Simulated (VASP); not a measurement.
# Li2Pd (P1) in VASP: notebook, part 2 of 2

VASP 6.6.1. The steps go on from the part before.

### Step 4. Single point, LDA

Input file INCAR:

```
ALGO = Normal
EDIFF = 1E-6
ENCUT = 520
GGA = CA
ISIF = 2
ISMEAR = -1
LASPH = T
LCHARG = T
LELF = T
LREAL = F
LVHAR = T
LWAVE = F
NBANDS = 15
NELM = 60
PREC = Accurate
SIGMA = 0.08
```

Input file KPOINTS:

```
k-points
0
Gamma
  5 5 7
```

Input file POSCAR:

```
Li2Pd
1.0
    4.2220000000      0.0000000000      0.0000000000
   -2.1110000000      3.6563592548      0.0000000000
    0.0000000000      0.0000000000      2.7240000000
Li Pd
2 1
Direct
    0.3917557099      0.6224095723      0.5288197504
    0.7127673406      0.2959164909      0.6751233480
   -0.0068162254      0.0053263366     -0.0132999266
```

Potentials or basis: VASP PAW LDA potentials, release 64 (Li_sv, Pd).

The run is started by

```bash
> cat potpaw_LDA.64/Li_sv/POTCAR potpaw_LDA.64/Pd/POTCAR > POTCAR
> mpirun -np 1 vasp_std > vasp.out
```

OUTCAR:

```text
EDIFF = 1E-6
   ENCUT = 520
   GGA = CA
   ISIF = 2
   ISMEAR = -1
   LASPH = T
   LREAL = F
   NELM = 60
   PREC = Accurate

 ion  position               nearest neighbor table
   1  0.392  0.622  0.529-   2 2.40   2 2.50   2 2.52   3 2.55   3 2.61   3 2.67   3 2.72
   2  0.713  0.296  0.675-   3 2.25   1 2.40   1 2.50   1 2.52   3 2.75   3 2.78   3 2.81
   3  0.993  0.005  0.987-   2 2.25   1 2.55   1 2.61   1 2.67   1 2.72   2 2.75   2 2.78   2 2.81

  LATTYP: Found a hexagonal cell.
 ALAT       =     4.2220000000
 C/A-ratio  =     0.6451918522

  Lattice vectors:

 A1 = (   4.2220000000,   0.0000000000,   0.0000000000)
 A2 = (  -2.1110000000,   3.6563592548,   0.0000000000)
 A3 = (   0.0000000000,   0.0000000000,   2.7240000000)

Analysis of symmetry for initial positions (statically):
=====================================================================
 Subroutine PRICEL returns:
 Original cell was already a primitive cell.

 Routine SETGRP: Setting up the symmetry group for a
 hexagonal supercell.

 Subroutine GETGRP returns: Found  1 space group operations
 (whereof  1 operations were pure point group operations)
[... 181 lines left out ...]
      8       3.2207      2.00000
      9       8.1479      0.00000
     10       8.4148      0.00000
     11       9.9169      0.00000
     12      10.4244      0.00000
     13      13.8612      0.00000
     14      14.2842      0.00000
[... 401 lines left out ...]
      2     -40.3228      2.00000
      3       0.4886      2.00000
      4       1.1936      2.00000
      5       1.8329      2.00000
      6       2.0706      2.00000
      7       2.5284      2.00000
      8       2.6823      2.00000
      9       4.3480      1.44700
     10       6.5162      0.00000
     11      10.8498      0.00000
     12      14.9623      0.00000
     13      15.3172      0.00000
     14      16.0107      0.00000
     15      18.6993      0.00000

 [... further k-points ...]

------------------------ aborting loop because EDIFF is reached ----------------------------------------

  FORCE on cell =-STRESS in cart. coord.  units (eV):
  Direction    XX          YY          ZZ          XY          YZ          ZX
  --------------------------------------------------------------------------------------
  -------------------------------------------------------------------------------------
  Total        0.5802029     -0.1401928     -1.2121929     -0.6169358     -0.3077353      0.5780327
  in kB       22.1063124     -5.3414844    -46.1857626    -23.5058729    -11.7250248     22.0236239
  external PRESSURE =      -9.8069782 kB  Pullay stress =       0.0000000 kB

 VOLUME and BASIS-vectors are now :
 -----------------------------------------------------------------------------
  energy-cutoff  :      520.00
  volume of cell :       42.05
      direct lattice vectors                 reciprocal lattice vectors
     4.222000000  0.000000000  0.000000000     0.236854571  0.136748050  0.000000000
    -2.111000000  3.656359255  0.000000000     0.000000000  0.273496101  0.000000000
     0.000000000  0.000000000  2.724000000     0.000000000  0.000000000  0.367107195

 POSITION                                       TOTAL-FORCE (eV/Angst)
 -----------------------------------------------------------------------------------
      0.34009      2.27575      1.44051        -0.441273      0.146028     -0.297857
      2.38462      1.08198      1.83904        -0.602754      0.360344     -0.219761
      4.18198      0.01948      2.68777         1.044028     -0.506372      0.517618
 -----------------------------------------------------------------------------------
    total drift:                               -0.000454      0.000646     -0.000836

  FREE ENERGIE OF THE ION-ELECTRON SYSTEM (eV)
  ---------------------------------------------------
  free  energy   TOTEN  =       -11.3654041347 eV

  energy  without entropy=      -11.3406069763  energy(sigma->0) =      -11.35300556
```

stdout:

```text
POSCAR found type information on POSCAR LiPd
 POSCAR found :  2 types and       3 ions
 scaLAPACK will be used
 LDA part: xc-table for (Slater(with rela. corr.)+CA(PZ))
 , standard interpolation
 POSCAR, INCAR and KPOINTS ok, starting setup
 FFT: planning ... GRIDC
 FFT: planning ... GRID_SOFT
 FFT: planning ... GRID
 WAVECAR not read
 entering main loop
```

Run time: 18 s. Hardware: 1 thread of Intel Xeon Platinum 8559C (Emerald Rapids), shared host; peak memory 0.17 GiB.

What came out:

```yaml
Free_energy: -11.3654 eV
Largest_force: 1.271 eV/Å
Band_gap_on_the_k_mesh: zero (bands 8 and 9 overlap by 1.92 eV)
```

Forces on the atoms (eV/Å):
```
Li  -0.441  0.146 -0.298
Li  -0.603  0.360 -0.220
Pd   1.044 -0.506  0.518
```

Levels at points of the mesh, in eV from the Fermi level:
```tsv
k point	band 6	band 7	band 8	band 9	band 10	band 11
(0.00, 0.00, 0.00)	-3.00	-1.21	-1.20	3.72	3.99	5.49
```

Caveat: the cutoff is under 1.25 times the usual one of these potentials, so pressure, stress and relaxed cells hold a basis-set (Pulay) error; forces of over 1 eV/Å act on the atoms, so gaps and moduli don't describe the material at rest.

### Step 5. The runs side by side

```tsv
cell	gap on the mesh (eV)	largest force (eV/Å)
as given, atomic positions A	none	0.56
as given, atomic positions B	none	1.21
as given, atomic positions C	none	1.27
```

Alike in all rows: task single point; level LDA; potentials or basis VASP PAW LDA potentials, release 64 (Li_sv, Pd); no spin polarisation; k mesh 5 × 5 × 7; cutoff (eV) 520; smearing fermi-dirac 0.08 eV.

Caveats: the cutoff is under 1.25 times the usual one of these potentials, so pressure, stress and relaxed cells hold a basis-set (Pulay) error; forces of over 1 eV/Å act on the atoms, so gaps and moduli don't describe the material at rest (at least some runs).

Absolute energies hang on the potentials; compare differences alone.
